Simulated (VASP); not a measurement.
Ti4Si9F4: single point with PBE+D3(BJ)

System: Ti4Si9F4, a slab with vacuum.

```
CELL_PARAMETERS angstrom
4.70358 0.00000 0.00000
-2.32068 4.09123 0.00000
0.00000 0.00000 27.45307
ATOMIC_POSITIONS crystal
Ti 0.50000 0.00000 0.30962
Ti 0.00000 0.00000 0.38667
Ti 0.00009 0.50017 0.46440
Ti 0.50090 0.50013 0.54509
Si 0.16345 0.33655 0.30962
Si 0.83655 0.66345 0.30962
Si 0.33655 0.66345 0.38667
Si 0.66345 0.33655 0.38667
Si 0.66176 0.83783 0.46531
Si 0.33841 0.16222 0.46529
Si 0.83773 0.16349 0.54237
Si 0.16343 0.83674 0.54236
Si 0.74364 0.50018 0.67512
F 0.51404 0.50004 0.63237
F 0.09300 0.81179 0.67279
F 0.57355 0.50324 0.72444
F 0.77871 0.18460 0.67323
```

```json
{"Program": "VASP 6.6.1", "Task": "single point", "Functional": "PBE", "Dispersion": "D3(BJ)", "Potentials or basis": "VASP PAW PBE potentials, release 64 (Ti_sv, Si, F)", "Cutoff": "520 eV", "k mesh": "7 × 7 × 1", "Occupations": "gaussian, width 0.1 eV", "Spin": "no spin polarisation", "Dipole correction": "yes", "Further INCAR settings": "ALGO = Normal; EDIFF = 1e-06; NBANDS = 70; NELMDL = -8"}
```

```
Largest force              : 0.444 eV/Å
Band gap on the k mesh     : zero (bands 56 and 57 overlap by 0.42 eV)
Dispersion energy per atom : -0.316 eV
```

Forces in eV/Å, atoms in the order of the input:
```
Ti   0.001  0.000 -0.416
Ti   0.003 -0.002  0.444
Ti   0.000  0.000  0.002
Ti  -0.002  0.000  0.001
Si  -0.018  0.168 -0.140
Si   0.018 -0.168 -0.139
Si   0.060 -0.133  0.126
Si  -0.061  0.135  0.127
Si  -0.001  0.000  0.000
Si   0.001 -0.001  0.001
Si  -0.004  0.001  0.004
Si  -0.001  0.001  0.003
Si  -0.029  0.020 -0.051
F   -0.130 -0.002 -0.150
F    0.147  0.192 -0.005
F   -0.133  0.000  0.202
F    0.149 -0.209 -0.007
```

Levels at points of the mesh, in eV from the Fermi level:
```csv
k point,band 54,band 55,band 56,band 57,band 58,band 59
"(0.00, 0.00, 0.00)",-1.37,-1.26,-0.02,0.23,0.32,0.59
```

Wall time 81 min on 1 thread of AMD EPYC 7R13, on a shared host, peak memory 0.99 GiB.
